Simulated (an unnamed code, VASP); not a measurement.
## One calculation of Ni, two programs

File INCAR:

```
SYSTEM = Ni
  AGGAC = 1.0
  AGGAX = 1.0
  ALDAC = 0.0
  ALDAX = 1.0
  ALGO = Normal
  EDIFF = 1E-6
  ENCUT = 520
  GGA = B5
  ISIF = 2
  ISMEAR = -1
  ISPIN = 2
  LASPH = .True.
  LCHARG = .False.
  LMAXMIX = 4
  LORBIT = 11
  LREAL = .False.
  LWAVE = .False.
  MAGMOM = 0.657 0.657
  NBANDS = 21
  NELM = 150
  PREC = Accurate
  SIGMA = 0.05
```

KPOINTS

```
k-points
0
Gamma
  16 16 9
  0 0 0
```

File POSCAR:

```
Ni
1.0
    2.5917710030      0.0000000000      0.0000000000
   -1.2958855015      2.2445395294      0.0000000000
    0.0000000000      0.0000000000      4.2643533006
Ni
2
Direct
    0.3333333333      0.6666666667      0.2500000000
    0.6666666667      0.3333333333      0.7500000000
```

Input for the unnamed code:

```yaml
crystal:
  lattice:
    - [2.591771003, 0.0, 0.0]
    - [-1.2958855015, 2.2445395294, 0.0]
    - [0.0, 0.0, 4.2643533006]
  atoms:
    - { symbol: Ni, position: [0.3333333333, 0.6666666667, 0.25], spin: 0.657 }
    - { symbol: Ni, position: [0.6666666667, 0.3333333333, 0.75], spin: 0.657 }
hamiltonian:
  xc: blyp
  pseudopotentials:
    kind: paw
    paw:
      Ni: "pseudopotentials/Ni.paw"
basis:
  ecutwfc: 420
  fft_grid_basis: typed
kpoints:
  mp_grid: { grid: [16, 16, 9], shift: [0, 0, 0] }
magnetization:
  spin_polarized: true
scf:
  occupations: { method: fermi_dirac, width: 0.05 }
  lower_state_search: "off"
output:
  stress: true
```

Alike in both runs: task single point; functional BLYP; k mesh 16 × 16 × 9; occupations fermi-dirac, width 0.05 eV; collinear spin.

|  | VASP | unnamed code |
| --- | --- | --- |
| version | VASP 6.6.1 | unnamed code |
| potentials or method | VASP PAW PBE potentials, release 64 (Ni) | plane waves (420 eV) with PAW, scalar-relativistic |
| plane-wave cutoff (eV) | 520 | 420 |
| valence electrons in the cell | 20 | 36 |

|  | VASP | unnamed code | unnamed code less VASP |
| --- | --- | --- | --- |
| pressure (GPa) | -10.5 | -10.6 | -0.18 |
| traceless stress, the component that is largest in VASP (GPa) | 0.21 | 0.12 | -0.095 |
| net moment per atom (μB) | 0.63 | 0.66 | +0.031 |
| size of the moment on the site where the two differ most (μB) | 0.65 | 0.70 | +0.050 |

VASP's potentials were made for PBE, not for BLYP. Site moments also hang on the region over which each program counts them. With one functional, cell and mesh, what is left measures potentials, basis and numerics. VASP's potentials hold 20 valence electrons a cell and the unnamed code's 36, so a difference there can come from the potentials and not from the codes.

Run times:

|  | unnamed code | VASP |
| --- | --- | --- |
| wall time | 7.3 s | not given |
| run on | 2 threads | 1 core |
| processor | Arm Neoverse V1 | Intel Xeon 8259CL |
| launch command | not recorded | `mpirun -np 1 vasp_std > vasp.out` |

Each time is that of a single run on a host shared with other jobs, which can slow it. A time includes anything else that the run computed. The unnamed code was a development build.
